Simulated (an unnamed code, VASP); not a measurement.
SnO in VASP and in the unnamed code

INCAR

```
SYSTEM = SnO
PREC = Accurate ; ENCUT = 520
EDIFF = 1E-7 ; ISMEAR = 0
SIGMA = 0.15 ; LREAL = .FALSE.
LASPH = .TRUE. ; NELM = 100
ALGO = Normal ; ISIF = 2
LWAVE = .FALSE. ; LCHARG = .FALSE.
NBANDS = 28
```

KPOINTS

```
Automatic mesh
0
G
  10 10 8
  0 0 0
```

POSCAR

```
SnO
1.0
    3.8222000000      0.0000000000      0.0000000000
    0.0000000000      3.8222000000      0.0000000000
    0.0000000000      0.0000000000      4.5398000000
Sn O
2 2
Direct
    0.0000000000      0.5000000000      0.2455950842
    0.5000000000      0.0000000000      0.7544049158
    0.0000000000      0.0000000000      0.0000000000
    0.5000000000      0.5000000000      0.0000000000
```

Input for the unnamed code:

```yaml
crystal:
  lattice:
    - [3.8222, 0.0, 0.0]
    - [0.0, 3.8222, 0.0]
    - [0.0, 0.0, 4.5398]
  atoms:
    - { symbol: Sn, position: [0.0, 0.5, 0.2455950842] }
    - { symbol: Sn, position: [0.5, 0.0, 0.7544049158] }
    - { symbol: O, position: [0.0, 0.0, 0.0] }
    - { symbol: O, position: [0.5, 0.5, 0.0] }
basis:
  ecutwfc: 520.0
kpoints:
  mp_grid: { grid: [10, 10, 8] }
hamiltonian:
  xc: lda
  pseudopotentials: { kind: paw, paw: { folder: soft_1 } }
scf:
  occupations: { method: gaussian, width: 0.15 }
output:
  forces: true
  stress: true
  eigenvalues: true
```

Alike in both runs: task single point; functional LDA; k mesh 10 × 10 × 8; occupations gaussian, width 0.15 eV; no spin polarisation.

|  | VASP | unnamed code |
| --- | --- | --- |
| version | VASP 6.6.1 | unnamed code |
| potentials or method | VASP PAW LDA potentials, release 64 (Sn_d, O), cutoff 520 eV | scalar-relativistic, plane waves, PAW |
| valence electrons in the cell | 40 | 40 |

```tsv
	VASP	unnamed code	unnamed code less VASP
gap on the k mesh at the Fermi level (eV)	none	none	-
pressure (GPa)	-0.6	-1.1	-0.52
traceless stress, the component that is largest in VASP (GPa)	2.14	2.17	+0.027
rms of the force components (eV/Å)	0.093	0.039	-0.0544
```

LDA's correlation is that of Perdew and Zunger in VASP and of Perdew and Wang (1992) in the unnamed code. Atom by atom the forces differ by 0.054 eV/Å (rms over components). A gap of «none» marks a metal or a gap that the smearing closes.

Time and hardware:

- unnamed code: 11 s of wall time on 1 thread of an AMD EPYC 7R43 (Zen 3), started by `dft run input.yaml --threads 1 --pin off --max-ram 2048MiB --backend cpu --events-out ev --progress --plain --runs-dir out`.

Each time is that of a single run on a host shared with other jobs, which can slow it. A run may also have computed things that aren't shown. The unnamed code was a development build. These times show the scale of the cost.
